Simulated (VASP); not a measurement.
# Ti (P6_3/mmc) in VASP: further runs

Runs on Ti. Level: PBE+D3(BJ). Tasks: single point.

Everything below comes from runs of VASP 6.6.1. Logs are shortened: lines on timing, memory, paths and dates and some standing lists are left out, and cuts for length are marked.

## 1. The cell of the first run

Symmetry: P6_3/mmc, No. 194, hexagonal system. The conventional cell has a = 2.875 Å, b = 2.875 Å, c = 9.254 Å, α = 90.00°, β = 90.00°, γ = 120.00°. Within 3.8 Å of Ti (site symmetry -3m) lie 12 Ti at 2.85 to 2.87 Å. Within 3.8 Å of Ti (site symmetry -6m2) lie 12 Ti at 2.85 to 2.87 Å.

## 2. Single point, PBE+D3(BJ)

File INCAR:

```
SYSTEM = Ti
ALGO     = Normal         ! electronic algorithm
EDIFF    = 1E-6           ! SCF threshold, eV
ENCUT    = 520            ! plane-wave cutoff, eV
GGA      = PE             ! functional
ISIF     = 2              ! what is computed and relaxed
ISMEAR   = 0              ! smearing method
IVDW     = 12             ! dispersion correction
LASPH    = .TRUE.         ! aspherical terms in the spheres
LCHARG   = .FALSE.        ! write CHGCAR
LREAL    = .FALSE.        ! projectors in reciprocal space
LWAVE    = .FALSE.        ! write WAVECAR
NBANDS   = 32             ! bands
NELM     = 60             ! most SCF steps
PREC     = Accurate       ! precision mode
SIGMA    = 0.1            ! smearing width, eV
```

File KPOINTS:

```
k-points
0
G
  6 6 2
  0 0 0
```

File POSCAR:

```
Ti
1.0
    2.8746200719      0.0000000000      0.0000000000
   -1.4373100359      2.4894940085      0.0000000000
    0.0000000000      0.0000000000      9.2543453723
Ti
4
Direct
    0.0000000000      0.0000000000      0.0000000000
    0.3333333333      0.6666666667      0.2500000000
    0.0000000000      0.0000000000      0.5000000000
    0.6666666667      0.3333333333      0.7500000000
```

Potentials or basis: VASP PAW PBE potentials, release 64 (Ti_sv).

Launch:

```sh
$ cat potpaw_PBE.64/Ti_sv/POTCAR > POTCAR
$ mpirun -np 1 vasp_std > vasp.out
```

OUTCAR:

```text
SYSTEM = Ti
   EDIFF = 1E-6
   ENCUT = 520
   GGA = PE
   ISIF = 2
   ISMEAR = 0
   IVDW = 12
   LASPH = .TRUE.
   LREAL = .FALSE.
   NELM = 60
   PREC = Accurate
 IVDW          = 12

 ion  position               nearest neighbor table
   1  0.000  0.000  0.000-   2 2.85   4 2.85   2 2.85   4 2.85   4 2.85   2 2.85
   2  0.333  0.667  0.250-   1 2.85   3 2.85   1 2.85   3 2.85   1 2.85   3 2.85
   3  0.000  0.000  0.500-   2 2.85   4 2.85   2 2.85   4 2.85   4 2.85   2 2.85
   4  0.667  0.333  0.750-   1 2.85   3 2.85   1 2.85   3 2.85   1 2.85   3 2.85

  LATTYP: Found a hexagonal cell.
 ALAT       =     2.8746200719
 C/A-ratio  =     3.2193281689

  Lattice vectors:

 A1 = (   2.8746200719,   0.0000000000,   0.0000000000)
 A2 = (  -1.4373100359,   2.4894940085,   0.0000000000)
 A3 = (   0.0000000000,   0.0000000000,   9.2543453723)

Analysis of symmetry for initial positions (statically):
=====================================================================
 Subroutine PRICEL returns:
 Original cell was already a primitive cell.

 Routine SETGRP: Setting up the symmetry group for a
 hexagonal supercell.

 Subroutine GETGRP returns: Found 24 space group operations
 (whereof 12 operations were pure point group operations)
 out of a pool of 24 trial point group operations.

The static configuration has the point symmetry D_3d.
 The point group associated with its full space group is D_6h.

Analysis of symmetry for dynamics (positions and initial velocities):
=====================================================================
 Subroutine PRICEL returns:
 Original cell was already a primitive cell.

 Routine SETGRP: Setting up the symmetry group for a
 hexagonal supercell.

 Subroutine GETGRP returns: Found 24 space group operations
 (whereof 12 operations were pure point group operations)
 out of a pool of 24 trial point group operations.

The dynamic configuration has the point symmetry D_3d.
 The point group associated with its full space group is D_6h.

 Subroutine INISYM returns: Found 24 space group operations
 (whereof 12 operations are pure point group operations),
 and found     1 'primitive' translations

----------------------------------------------------------------------------------------

                                     Primitive cell

  volume of cell :      66.2273

  direct lattice vectors                    reciprocal lattice vectors
     2.874620072  0.000000000  0.000000000     0.347872058  0.200844026  0.000000000
    -1.437310036  2.489494008  0.000000000     0.000000000  0.401688053  0.000000000
     0.000000000  0.000000000  9.254345372     0.000000000  0.000000000  0.108057346

  length of vectors
     2.874620072  2.874620072  9.254345372     0.401688053  0.401688053  0.108057346

  position of ions in fractional coordinates (direct lattice)
     0.000000000  0.000000000  0.000000000
     0.333333333  0.666666667  0.250000000
     0.000000000  0.000000000  0.500000000
     0.666666667  0.333333333  0.750000000

  ion indices of the primitive-cell ions
   primitive index   ion index
                 1           1
                 2           2
                 3           3
                 4           4

----------------------------------------------------------------------------------------

 KPOINTS: k-points

Automatic generation of k-mesh.
 Grid dimensions read from file:
 generate k-points for:    6    6    2

 Generating k-lattice:

  Cartesian coordinates                     Fractional coordinates (reciprocal lattice)
     0.057978676  0.033474004  0.000000000     0.166666667 -0.000000000  0.000000000
     0.000000000  0.066948009  0.000000000     0.000000000  0.166666667  0.000000000
     0.000000000  0.000000000  0.054028673     0.000000000  0.000000000  0.500000000

  Length of vectors
     0.066948009  0.066948009  0.054028673

  Shift w.r.t. Gamma in fractional coordinates (k-lattice)
     0.000000000  0.000000000  0.000000000

 Subroutine IBZKPT returns following result:
 ===========================================

 Found     14 irreducible k-points:

 Following reciprocal coordinates:
            Coordinates               Weight
  0.000000  0.000000  0.000000      1.000000
  0.166667  0.000000  0.000000      6.000000
  0.333333  0.000000  0.000000      6.000000
  0.500000  0.000000  0.000000      3.000000
  0.166667  0.166667  0.000000      6.000000
  0.333333  0.166667  0.000000     12.000000
  0.333333  0.333333  0.000000      2.000000
  0.000000  0.000000  0.500000      1.000000
  0.166667  0.000000  0.500000      6.000000
  0.333333  0.000000  0.500000      6.000000
  0.500000  0.000000  0.500000      3.000000
  0.166667  0.166667  0.500000      6.000000
  0.333333  0.166667  0.500000     12.000000
  0.333333  0.333333  0.500000      2.000000
   k-points           NKPTS =     14   k-points in BZ     NKDIM =     14   number of bands    NBANDS=     32
   number of dos      NEDOS =    301   number of ions     NIONS =      4
   total plane-waves  NPLWV =  40320
   dimension x,y,z NGX =    24 NGY =   24 NGZ =   70
   dimension x,y,z NGXF=    48 NGYF=   48 NGZF=  140
   ions per type =               4
   NGX,Y,Z   is equivalent  to a cutoff of  13.88, 13.88, 12.57 a.u.
   NGXF,Y,Z  is equivalent  to a cutoff of  27.76, 27.76, 25.15 a.u.
 SYSTEM =  Ti
   PREC   = accura    normal or accurate (medium, high low for compatibility)
   ISTART =      0    job   : 0-new  1-cont  2-samecut
   ICHARG =      2    charge: 1-file 2-atom 10-const
   ISPIN  =      1    spin polarized calculation?
   LNONCOLLINEAR =      F non collinear calculations
   LSORBIT =      F    spin-orbit coupling
   LASPH  =      T    aspherical Exc in radial PAW
   ENCUT  =  520.0 eV  38.22 Ry    6.18 a.u.   5.34  5.34 17.21*2*pi/ulx,y,z
   NELM   =     60;   NELMIN=  2; NELMDL= -5     # of ELM steps
   EDIFF  = 0.1E-05   stopping-criterion for ELM
   LREAL  =      F    real-space projection
   EDIFFG = 0.1E-04   stopping-criterion for IOM
   NSW    =      0    number of steps for IOM
   IBRION =     -1    ionic relax: 0-MD 1-quasi-New 2-CG
   NFREE  =      0    steps in history (QN), initial steepest desc. (CG)
   ISIF   =      2    stress and relaxation
   ISYM   =      2    0-nonsym 1-usesym 2-fastsym
   POTIM  = 0.5000    time-step for ionic-motion
   TEBEG  =    0.0;   TEEND  =   0.0 temperature during run
   PSTRESS=    0.0 pullay stress
   NELECT =      48.0000    total number of electrons
   NUPDOWN=      -1.0000    fix difference up-down
   EMIN   =  10.00;   EMAX   =-10.00  energy-range for DOS
   EFERMI =   0.00;   METHOD = LEGACY
   ISMEAR =     0;   SIGMA  =   0.10  broadening in eV -4-tet -1-fermi 0-gaus
   EFERMI_NEDOS =   21; number of points for ismear=-14 and -15
   IALGO  =     38    algorithm
   IMIX   =      4    mixing-type and parameters
     AMIX     =   0.40;   BMIX     =  1.00
     AMIX_MAG =   1.60;   BMIX_MAG =  1.00
  volume/ion in A,a.u.               =      16.56       111.73
  Fermi-wavevector in a.u.,A,eV,Ry     =   1.470538  2.778913 29.422342  2.162481
  Thomas-Fermi vector in A             =   2.585782
   LORBIT       =      0    0 simple, 1 ext, 2 COOP (PROOUT), +10 PAW based schemes
   GGA     = PE    functional components
   LHFCALC =     F    Hartree Fock is set to
   AEXX    =    0.0000 exact exchange contribution
   IVDW    =    12    specifies the selected vdW correction
   LEPSILON=     F    determine dielectric tensor
   LRPA    =     F    only Hartree local field effects (RPA)
 non-spin polarized calculation
 Gauss-broadening in eV      SIGMA  =   0.10
  energy-cutoff  :      520.00
  volume of cell :       66.23
 maximum number of plane-waves:      1810
 NGX is ok and might be reduce to    24
   NGX = 11   NGY = 11   NGZ = 35

 number of electron      47.9999993 magnetization

 Free energy of the ion-electron system (eV)
  ---------------------------------------------------
  ext. energy  EPLUGINS =         0.00000000
  ---------------------------------------------------
  free energy    TOTEN  =       -31.14135711 eV

  energy without entropy =      -31.11901318  energy(sigma->0) =      -31.13018515

 E-fermi :   8.7586     XC(G=0): -11.7275

 val. band max:        8.7087715825   @ k =   0.5000   0.0000   0.0000
 cond. band min:       8.7852757409   @ k =   0.3333   0.3333   0.0000
 fundamental gap:      0.0765041584
 Fermi energy:         8.7586311156

 k-point     1 :       0.0000    0.0000    0.0000
  band No.  band energies     occupation
      1     -47.9263      2.00000
      2     -47.8587      2.00000
      3     -47.8375      2.00000
      4     -47.7687      2.00000
      5     -24.5213      2.00000
      6     -24.1343      2.00000
[... 24 lines left out ...]
     31      10.0060      0.00000
     32      10.0060      0.00000

 k-point     2 :       0.1667    0.0000    0.0000
  band No.  band energies     occupation
      1     -47.8943      2.00000
      2     -47.8356      2.00000
      3     -47.8144      2.00000
      4     -47.7549      2.00000
      5     -24.4533      2.00000
      6     -24.1720      2.00000
[... 24 lines left out ...]
     31      10.4249      0.00000
     32      10.4529      0.00000

 k-point     3 :       0.3333    0.0000    0.0000
  band No.  band energies     occupation
      1     -47.8244      2.00000
      2     -47.7890      2.00000
      3     -47.7679      2.00000
      4     -47.7322      2.00000
      5     -24.3690      2.00000
      6     -24.3548      2.00000
[... 24 lines left out ...]
     31      10.7039      0.00000
     32      11.5732      0.00000

 k-point     4 :       0.5000    0.0000    0.0000
  band No.  band energies     occupation
      1     -47.7824      2.00000
      2     -47.7656      2.00000
      3     -47.7445      2.00000
      4     -47.7276      2.00000
      5     -24.4976      2.00000
      6     -24.4530      2.00000
[... 304 lines left out ...]
     31      10.7673      0.00000
     32      10.7673      0.00000

 k-point    13 :       0.3333    0.1667    0.5000
  band No.  band energies     occupation
      1     -47.7761      2.00000
      2     -47.7761      2.00000
      3     -47.7340      2.00000
      4     -47.7340      2.00000
      5     -24.3777      2.00000
      6     -24.3777      2.00000
[... 24 lines left out ...]
     31      11.4378      0.00000
     32      11.4378      0.00000

 k-point    14 :       0.3333    0.3333    0.5000
  band No.  band energies     occupation
      1     -47.7538      2.00000
      2     -47.7538      2.00000
      3     -47.7329      2.00000
      4     -47.7329      2.00000
      5     -24.3108      2.00000
      6     -24.3108      2.00000
[... 24 lines left out ...]
     31      11.2305      0.00000
     32      11.2305      0.00000

------------------------ aborting loop because EDIFF is reached ----------------------------------------

 Edisp (eV)   -2.52982

 E8    (eV) :    -1.2013

  FORCE on cell =-STRESS in cart. coord.  units (eV):
  Direction    XX          YY          ZZ          XY          YZ          ZX
  --------------------------------------------------------------------------------------
  -------------------------------------------------------------------------------------
  Total      -0.16157    -0.16157    -0.15061    -0.00000    -0.00000     0.00000
  in kB      -3.90882    -3.90882    -3.64346    -0.00000    -0.00000     0.00000
  external pressure =       -3.82 kB  Pullay stress =        0.00 kB

 VOLUME and BASIS-vectors are now :
 -----------------------------------------------------------------------------
  energy-cutoff  :      520.00
  volume of cell :       66.23
      direct lattice vectors                 reciprocal lattice vectors
     2.874620072  0.000000000  0.000000000     0.347872058  0.200844026  0.000000000
    -1.437310036  2.489494008  0.000000000     0.000000000  0.401688053  0.000000000
     0.000000000  0.000000000  9.254345372     0.000000000  0.000000000  0.108057346

 POSITION                                       TOTAL-FORCE (eV/Angst)
 -----------------------------------------------------------------------------------
      0.00000      0.00000      0.00000        -0.000000      0.000000     -0.000000
     -0.00000      1.65966      2.31359        -0.000000      0.000000     -0.000000
      0.00000      0.00000      4.62717        -0.000000      0.000000     -0.000000
      1.43731      0.82983      6.94076         0.000000     -0.000000      0.000000
 -----------------------------------------------------------------------------------
    total drift:                               -0.000000      0.000000      0.000000

  FREE ENERGIE OF THE ION-ELECTRON SYSTEM (eV)
  ---------------------------------------------------
  free  energy   TOTEN  =       -33.6711779476 eV

  energy  without entropy=      -33.6488340219  energy(sigma->0) =      -33.66000598
```

Run time: 76 s. Hardware: 1 thread of Intel Xeon 8259CL, shared host; peak memory 0.2 GiB.

Results:

```yaml
Free_energy: -33.6712 eV
Pressure: -0.4 GPa
Band_gap_on_the_k_mesh: zero (bands 24 and 25 overlap by 0.86 eV)
Dispersion_energy_per_atom: -0.632 eV
```

Levels at points of the mesh, in eV from the Fermi level:
```tsv
k point	band 21	band 22	band 23	band 24	band 25	band 26	band 27	band 28
(0.00, 0.00, 0.00)	0.09	0.12	0.72	0.72	0.79	0.79	0.86	0.94
(0.50, 0.00, 0.00)	-1.32	-1.29	-1.10	-0.05	0.07	0.67	1.15	1.58
(0.00, 0.00, 0.50)	0.23	0.23	0.64	0.64	0.85	0.85	0.85	0.85
(0.50, 0.00, 0.50)	-1.59	-1.59	-0.18	-0.18	0.77	0.77	1.02	1.02
```

Caveat: the k points lie up to 0.42 Å⁻¹ apart, too coarse for converged energies and pressures of a metal.

## 3. Single point, PBE+D3(BJ)

This run uses another cell than the first one, of 36.73 Å³/atom.

File INCAR:

```
SYSTEM = Ti
ALGO = Normal
EDIFF = 1E-6
ENCUT = 520
GGA = PE
ISIF = 2
ISMEAR = 0
IVDW = 12
LASPH = .True.
LCHARG = .True.
LELF = .True.
LREAL = .False.
LVHAR = .True.
LWAVE = .False.
NBANDS = 32
NELM = 60
PREC = Accurate
SIGMA = 0.1
```

File KPOINTS:

```
k-points
0
Gamma
  6 6 2
  0 0 0
```

File POSCAR:

```
Ti
1.0
    3.7312578716      0.0000000000      0.0000000000
   -1.8656289358      3.2313641049      0.0000000000
    0.0000000000      0.0000000000     12.1854174592
Ti
4
Direct
    0.0000000000      0.0000000000      0.0000000000
    0.3333333333      0.6666666667      0.2500000000
    0.0000000000      0.0000000000      0.5000000000
    0.6666666667      0.3333333333      0.7500000000
```

Potentials or basis: VASP PAW PBE potentials, release 64 (Ti_sv).

Launch:

```sh
$ cat potpaw_PBE.64/Ti_sv/POTCAR > POTCAR
$ mpirun -np 1 vasp_std > vasp.out
```

Run time: 2.9 min. Hardware: 1 thread of Intel Xeon 8259CL, shared host; peak memory 0.27 GiB.

The run converged. Its results:

```
Free energy                : -23.8077 eV
Pressure                   : -19.5 GPa
Band gap on the k mesh     : zero (bands 24 and 25 overlap by 0.45 eV)
Dispersion energy per atom : -0.266 eV
```

Stress tensor (GPa, compression positive):
```
-19.37   0.00   0.00
  0.00 -19.37   0.00
  0.00   0.00 -19.72
```

Levels at points of the mesh, in eV from the Fermi level:
```csv
k point,band 22,band 23,band 24,band 25,band 26,band 27
"(0.00, 0.00, 0.00)",0.03,0.11,0.29,0.29,0.29,0.31
"(0.50, 0.00, 0.00)",-0.47,-0.38,-0.14,0.06,0.30,0.36
"(0.00, 0.00, 0.50)",-0.05,0.21,0.21,0.33,0.33,0.33
"(0.50, 0.00, 0.50)",-0.52,-0.19,-0.19,0.24,0.24,0.41
```

Caveat: the cell stands under tension.

The gap in the log of VASP goes by the Fermi energy; the results here count the filled bands.